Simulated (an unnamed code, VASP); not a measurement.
RbTe2P3 in VASP and in the unnamed code

```
Rb Te P
1.0
     2.43451    1.40557    9.06537
    -2.43451    1.40557    9.06537
     0.00000   -2.81113    9.06537
Rb Te P
1 2 3
Direct
  0.00000 0.00000 0.00000
  0.57443 0.57443 0.57443
  0.42557 0.42557 0.42557
  0.00000 0.50000 0.00000
  0.50000 0.00000 0.00000
  0.00000 0.00000 0.50000
```

Change from the starting cell: species swapped into the Dy2Al3Co type (R-3m, No. 166).

Alike in both runs: functional PBE; k mesh 12 × 12 × 12; occupations gaussian, width 0.1 eV; no spin polarisation.

The unnamed code relaxed the structure, and its values are those at the end. VASP's run is a single point on that final structure, the one shown.

```csv
,VASP,unnamed code
version,VASP 6.6.1,unnamed code
potentials or method,"VASP PAW PBE potentials, release 64 (Rb_sv, Te, P)","scalar-relativistic, plane waves, PAW"
plane-wave cutoff (eV),520,420
valence electrons in the cell,36,56
```

The unnamed code gave:

| Property | Result |
| --- | --- |
| gap on the k mesh at the Fermi level (eV) | none |
| pressure (GPa) | 0.0 |

**Question.** Estimate VASP's values.

**Answer.** gap on the k mesh at the Fermi level (eV): none; pressure (GPa): -0.1.

A gap of «none» marks a metal or a gap that the smearing closes. VASP's potentials hold 36 valence electrons a cell and the unnamed code's 56, so a difference there can come from the potentials and not from the codes.

Neither program's run includes spin-orbit coupling.

Time and hardware:

|  | VASP | unnamed code |
| --- | --- | --- |
| wall time | not given | 161 s |
| run on | 1 core | 1 thread |
| processor | Intel Xeon 6975P-C (Granite Rapids) | Intel Xeon 6975P-C (Granite Rapids) |
| launch command | `mpirun -np 1 vasp_std > vasp.out` | `dft run input.yaml --threads 1 --pin off --max-ram 2048MiB --backend cpu --events-out ev --progress --plain --runs-dir out` |

Each time is that of a single run on a host shared with other jobs, which can slow it. The unnamed code's time covers its whole relaxation, of 5 steps. The unnamed code was a development build. These times show the scale of the cost.
